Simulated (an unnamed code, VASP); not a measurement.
**Pd: VASP beside the unnamed code**

```
Pd
1.0
     0.00000    1.84974    1.96643
     1.96643    0.00000    1.96643
     1.96643    1.84974    0.00000
Pd
1
Cartesian
  0.0000 0.0000 0.0000
```

Alike in both runs: task single point; functional PBE; k mesh 16 × 16 × 16; occupations gaussian, width 0.1 eV; no spin polarisation.

|  | VASP | unnamed code |
| --- | --- | --- |
| version | VASP 6.6.1 | unnamed code |
| potentials or method | VASP PAW PBE potentials, release 64 (Pd) | scalar-relativistic, plane waves, PAW |
| plane-wave cutoff (eV) | 520 | 420 |
| valence electrons in the cell | 10 | 18 |

|  | VASP | unnamed code | unnamed code less VASP |
| --- | --- | --- | --- |
| gap on the k mesh at the Fermi level (eV) | none | none | - |
| pressure (GPa) | 13.9 | 14.3 | +0.39 |
| traceless stress, the component that is largest in VASP (GPa) | 1.72 | 1.74 | +0.017 |

A gap of «none» marks a metal or a gap that the smearing closes. The functional is the same, so the differences come from potentials, cutoffs and numerics. VASP's potentials hold 10 valence electrons a cell and the unnamed code's 18, so a difference there can come from the potentials and not from the codes.

Time and hardware:

- unnamed code: 11 s of wall time on 1 thread (processor not recorded), started by `dft run input.yaml --threads 1 --pin off --max-ram 1331MiB --backend cpu --events-out ev --progress --plain --runs-dir out`.

Each time is that of a single run on a shared host, so it is rough. A time includes anything else that the run computed. The unnamed code was a development build. These times show the scale of the cost.
